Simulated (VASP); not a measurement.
# ZnSe (F-43m) in VASP: single point with HSE06

Aim: the single point of ZnSe with HSE06.

Everything below comes from runs of VASP 6.6.1. Logs are shortened: lines on timing, memory, paths and dates and some standing lists are left out, and cuts for length are marked.

### Step 1. The cell of the first run

It takes space group F-43m (No. 216, cubic). Conventional cell: a = 5.382 Å, b = 5.382 Å, c = 5.382 Å, α = 90.00°, β = 90.00°, γ = 90.00°. Within 3.1 Å of Zn (site symmetry -43m) lie 4 Se at 2.33 Å. Within 3.1 Å of Se (site symmetry -43m) lie 4 Zn at 2.33 Å.

### Step 2. Single point, HSE06 (strain -5.0%)

The input, POSCAR:

```
ZnSe
1.0
    0.0000000000      2.6907996506      2.6907996506
    2.6907996506      0.0000000000      2.6907996506
    2.6907996506      2.6907996506      0.0000000000
Zn Se
1 1
Direct
    0.0000000000      0.0000000000      0.0000000000
    0.2500000000      0.2500000000      0.2500000000
```

The input, INCAR.step1:

```
SYSTEM = ZnSe
ALGO     = Normal         ! electronic algorithm
EDIFF    = 1E-5           ! SCF threshold, eV
ENCUT    = 520            ! plane-wave cutoff, eV
GGA      = PE             ! functional
ISIF     = 2              ! what is computed and relaxed
ISMEAR   = 0              ! smearing method
LASPH    = .True.         ! aspherical terms in the spheres
LCHARG   = .False.        ! write CHGCAR
LREAL    = .False.        ! projectors in reciprocal space
LWAVE    = .True.         ! write WAVECAR
NBANDS   = 16             ! bands
NELM     = 100            ! most SCF steps
PREC     = Accurate       ! precision mode
SIGMA    = 0.01           ! smearing width, eV
```

The input, INCAR.step2:

```
SYSTEM = ZnSe
ALGO     = Normal         ! electronic algorithm
EDIFF    = 1E-6           ! SCF threshold, eV
ENCUT    = 520            ! plane-wave cutoff, eV
GGA      = PE             ! functional
HFSCREEN = 0.2079         ! screening, 1/A
ISIF     = 2              ! what is computed and relaxed
ISMEAR   = 0              ! smearing method
ISTART   = 1            
LASPH    = .True.         ! aspherical terms in the spheres
LCHARG   = .False.        ! write CHGCAR
LHFCALC  = .True.         ! exact exchange
LREAL    = .False.        ! projectors in reciprocal space
LWAVE    = .False.        ! write WAVECAR
NBANDS   = 16             ! bands
NELM     = 100            ! most SCF steps
PREC     = Accurate       ! precision mode
PRECFOCK = Normal       
SIGMA    = 0.01           ! smearing width, eV
```

The input, KPOINTS:

```
k-points
0
Gamma
  6 6 6
  0 0 0
```

Potentials or basis: VASP PAW PBE potentials, release 64 (Zn, Se).

Launch:

```console
$ cat potpaw_PBE.64/Zn/POTCAR potpaw_PBE.64/Se/POTCAR > POTCAR
$ cp INCAR.step1 INCAR
$ mpirun -np 1 vasp_std > vasp.out
$ cp INCAR.step2 INCAR
$ mpirun -np 1 vasp_std > vasp.out
```

OUTCAR:

```text
SYSTEM = ZnSe
   EDIFF = 1E-6
   ENCUT = 520
   GGA = PE
   HFSCREEN = 0.2079
   ISIF = 2
   ISMEAR = 0
   ISTART = 1
   LASPH = .True.
   LHFCALC = .True.
   LREAL = .False.
   NELM = 100
   PREC = Accurate
   PRECFOCK = Normal

 ion  position               nearest neighbor table
   1  0.000  0.000  0.000-   2 2.33   2 2.33   2 2.33   2 2.33
   2  0.250  0.250  0.250-   1 2.33   1 2.33   1 2.33   1 2.33

  LATTYP: Found a face centered cubic cell.
 ALAT       =     5.3815993012

  Lattice vectors:

 A1 = (   0.0000000000,   2.6907996506,   2.6907996506)
 A2 = (   2.6907996506,   0.0000000000,   2.6907996506)
 A3 = (   2.6907996506,   2.6907996506,   0.0000000000)

Analysis of symmetry for initial positions (statically):
=====================================================================
 Subroutine PRICEL returns:
 Original cell was already a primitive cell.

 Routine SETGRP: Setting up the symmetry group for a
 face centered cubic supercell.

 Subroutine GETGRP returns: Found 24 space group operations
 (whereof 24 operations were pure point group operations)
 out of a pool of 48 trial point group operations.

The static configuration has the point symmetry T_d .

Analysis of symmetry for dynamics (positions and initial velocities):
=====================================================================
 Subroutine PRICEL returns:
 Original cell was already a primitive cell.

 Routine SETGRP: Setting up the symmetry group for a
 face centered cubic supercell.

 Subroutine GETGRP returns: Found 24 space group operations
 (whereof 24 operations were pure point group operations)
 out of a pool of 48 trial point group operations.

The dynamic configuration has the point symmetry T_d .

 Subroutine INISYM returns: Found 24 space group operations
 (whereof 24 operations are pure point group operations),
 and found     1 'primitive' translations

----------------------------------------------------------------------------------------

                                     Primitive cell

  volume of cell :      38.9649

  direct lattice vectors                    reciprocal lattice vectors
     0.000000000  2.690799651  2.690799651    -0.185818368  0.185818368  0.185818368
     2.690799651  0.000000000  2.690799651     0.185818368 -0.185818368  0.185818368
     2.690799651  2.690799651  0.000000000     0.185818368  0.185818368 -0.185818368

  length of vectors
     3.805365360  3.805365360  3.805365360     0.321846855  0.321846855  0.321846855
[... 79 lines left out ...]
   ISYM   =      3    0-nonsym 1-usesym 2-fastsym
   POTIM  = 0.5000    time-step for ionic-motion
   TEBEG  =    0.0;   TEEND  =   0.0 temperature during run
   PSTRESS=    0.0 pullay stress
   NELECT =      18.0000    total number of electrons
   NUPDOWN=      -1.0000    fix difference up-down
   EMIN   =  10.00;   EMAX   =-10.00  energy-range for DOS
   EFERMI =   0.00;   METHOD = LEGACY
   ISMEAR =     0;   SIGMA  =   0.01  broadening in eV -4-tet -1-fermi 0-gaus
   EFERMI_NEDOS =   21; number of points for ismear=-14 and -15
   IALGO  =     38    algorithm
   IMIX   =      1    mixing-type and parameters
     AMIX     =   0.40;   BMIX     =  1.00
     AMIX_MAG =   1.60;   BMIX_MAG =  1.00
  volume/ion in A,a.u.               =      19.48       131.47
  Fermi-wavevector in a.u.,A,eV,Ry     =   1.265535  2.391515 21.790817  1.601580
  Thomas-Fermi vector in A             =   2.398783
   LORBIT       =      0    0 simple, 1 ext, 2 COOP (PROOUT), +10 PAW based schemes
   GGA     = PE    functional components
   LHFCALC =     T    Hartree Fock is set to
   PRECFOCK=normal    Normal, Fast or Accurate (Low or Medium for compatibility)
   ENCUT4O =  -1.0   cutoff for four orbital integrals eV
   NKREDX  =     1    reduce k-point grid by
   NKREDY  =     1    reduce k-point grid by
   NKREDZ  =     1    reduce k-point grid by
   AEXX    =    0.2500 exact exchange contribution
   HFSCREEN=    0.2079 screening length (either q_TF or 0.3 A-1)
   HFSCREENC=   0.2079 screening length for correlation (either q_TF or 0.3 A-1)
   ENCUTFOCK=  -1.0 apply spherical cutoff to Coloumb kernel
   IVDW    =     0    specifies the selected vdW correction
   LEPSILON=     F    determine dielectric tensor
   LRPA    =     F    only Hartree local field effects (RPA)
 non-spin polarized calculation
 Gauss-broadening in eV      SIGMA  =   0.01
  energy-cutoff  :      520.00
  volume of cell :       38.96
 maximum number of plane-waves:      1067
  NGX = 24; NGY = 24; NGZ = 24

 number of electron      18.0000009 magnetization

 Free energy of the ion-electron system (eV)
  ---------------------------------------------------
  ext. energy  EPLUGINS =         0.00000000
  ---------------------------------------------------
  free energy    TOTEN  =        -7.11644162 eV

  energy without entropy =       -7.11644162  energy(sigma->0) =       -7.11644162

 E-fermi :   2.4756     XC(G=0):  -8.3074

 val. band max:        2.4035260157   @ k =   0.0000   0.0000   0.0000
 cond. band min:       5.5408798465   @ k =   0.0000   0.0000   0.0000
 fundamental gap:      3.1373538309
 Fermi energy:         2.4756368873

 k-point     1 :       0.0000    0.0000    0.0000
  band No.  band energies     occupation
      1     -13.1692      2.00000
      2      -6.3986      2.00000
      3      -6.3986      2.00000
      4      -6.3986      2.00000
      5      -5.9209      2.00000
      6      -5.9209      2.00000
[... 281 lines left out ...]
      3      -6.1240      2.00000
      4      -6.0214      2.00000
      5      -5.9027      2.00000
      6      -5.4627      2.00000
[... 8 lines left out ...]
     15      18.5791      0.00000
     16      18.9413      0.00000

------------------------ aborting loop because EDIFF is reached ----------------------------------------

  FORCE on cell =-STRESS in cart. coord.  units (eV):
  Direction    XX          YY          ZZ          XY          YZ          ZX
  --------------------------------------------------------------------------------------
  -------------------------------------------------------------------------------------
  Total        3.8402376      3.8402376      3.8402376     -0.0000000     -0.0000000     -0.0000000
  in kB      157.9045336    157.9045336    157.9045336     -0.0000000     -0.0000000     -0.0000000
  external PRESSURE =     157.9045336 kB  Pullay stress =       0.0000000 kB

 VOLUME and BASIS-vectors are now :
 -----------------------------------------------------------------------------
  energy-cutoff  :      520.00
  volume of cell :       38.96
      direct lattice vectors                 reciprocal lattice vectors
     0.000000000  2.690799651  2.690799651    -0.185818368  0.185818368  0.185818368
     2.690799651  0.000000000  2.690799651     0.185818368 -0.185818368  0.185818368
     2.690799651  2.690799651  0.000000000     0.185818368  0.185818368 -0.185818368

 POSITION                                       TOTAL-FORCE (eV/Angst)
 -----------------------------------------------------------------------------------
      0.00000      0.00000      0.00000         0.000000      0.000000      0.000000
      1.34540      1.34540      1.34540        -0.000000     -0.000000     -0.000000
 -----------------------------------------------------------------------------------
    total drift:                               -0.000095     -0.000065     -0.000060

  FREE ENERGIE OF THE ION-ELECTRON SYSTEM (eV)
  ---------------------------------------------------
  free  energy   TOTEN  =        -7.1164416180 eV

  energy  without entropy=       -7.1164416180  energy(sigma->0) =       -7.11644162
```

OUTCAR.step1:

```text
SYSTEM = ZnSe
   EDIFF = 1E-5
   ENCUT = 520
   GGA = PE
   ISIF = 2
   ISMEAR = 0
[... 515 lines left out ...]
      0.00000      0.00000      0.00000        -0.000000     -0.000000     -0.000000
      1.34540      1.34540      1.34540         0.000000      0.000000      0.000000
 -----------------------------------------------------------------------------------
    total drift:                                0.000002      0.000002      0.000002

  FREE ENERGIE OF THE ION-ELECTRON SYSTEM (eV)
  ---------------------------------------------------
  free  energy   TOTEN  =        -5.6578933561 eV

  energy  without entropy=       -5.6578933561  energy(sigma->0) =       -5.65789336
```

Wall time 1.7 h (1 thread of Intel Xeon 8259CL, shared host); peak memory 0.27 GiB.

What came out:

| Quantity | Value |
| --- | --- |
| Free energy | -7.1164 eV |
| Pressure | 15.8 GPa |
| Band gap on the k mesh | 3.14 eV |

Levels at points of the mesh, in eV from the valence-band top:
| k point | band 7 | band 8 | band 9 | band 10 | band 11 | band 12 |
| --- | --- | --- | --- | --- | --- | --- |
| (0.00, 0.00, 0.00) | 0.00 | 0.00 | 0.00 | 3.14 | 6.87 | 6.87 |
| (0.50, 0.00, 0.00) | -6.71 | -1.18 | -1.18 | 3.95 | 7.44 | 7.44 |
| (0.50, 0.50, 0.00) | -5.99 | -2.97 | -2.97 | 3.45 | 4.40 | 13.56 |

Caveat: the cell differs from its parent crystal (strain -5.0%); the cell stands under pressure; the PAW data sets were made with another functional, which shifts forces and pressure a little.
